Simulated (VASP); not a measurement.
Wanted: the native input for a VASP 6.6.1 run.

```
Task                   : single point
Functional             : PBE
Potentials or basis    : VASP PAW PBE potentials, release 64 (Hf_pv, Te, Se)
Cutoff                 : 500 eV
k mesh                 : 3 × 3 × 2
Occupations            : gaussian, width 0.15 eV
Spin                   : no spin polarisation
Dipole correction      : no
Further INCAR settings : ALGO = Normal; EDIFF = 1e-06; NBANDS = 32
```

The structure of HfTeSe5 lies in POSCAR:

```
HfTeSe5
1.0
    6.4722158598      0.0000000000      0.0000000000
    0.0000000000      6.4722158598      0.0000000000
    0.0000000000      0.0000000000     10.4096722450
Hf Te Se
1 1 5
Direct
    0.5000000000      0.5000000000      0.7384946315
    0.5000000000      0.5000000000      0.4798072100
    0.8279202318      0.5000000000      0.2269892791
    0.1720797682      0.5000000000      0.2269892791
    0.5000000000      0.8279202318      0.2269892791
    0.5000000000      0.1720797682      0.2269892791
    0.5000000000      0.5000000000      0.9691330722
```

The cell was generated, and may not be a known phase.

One way to write it, as run:

INCAR

```
  PREC = Accurate
  ENCUT = 500
  EDIFF = 1E-6
  ISMEAR = 0
  SIGMA = 0.15
  LREAL = F
  LASPH = T
  NELM = 120
  ALGO = Normal
  ISIF = 2
  LWAVE = F
  LCHARG = F
  GGA = PE
  NBANDS = 32
  GGA_COMPAT = F
```

KPOINTS

```
regular mesh
0
Gamma
  3 3 2
```

Potentials or basis: VASP PAW PBE potentials, release 64 (Hf_pv, Te, Se).

Command:

```bash
$ cat potpaw_PBE.64/Hf_pv/POTCAR potpaw_PBE.64/Te/POTCAR potpaw_PBE.64/Se/POTCAR > POTCAR
$ mpirun -np 1 vasp_std > vasp.out
```

Results of the run:

| Item | Value |
| --- | --- |
| Pressure | 0.1 GPa |
| Largest force | 0.069 eV/Å |
| Band gap on the k mesh | zero (bands 23 and 24 overlap by 0.17 eV) |

Caveat: spin-orbit coupling is left out, which moves the levels of the heavy elements.

Wall time 120 s on 1 thread of Intel(R) Xeon(R) Processor (Emerald Rapids) (shared host), peak memory 0.47 GiB.
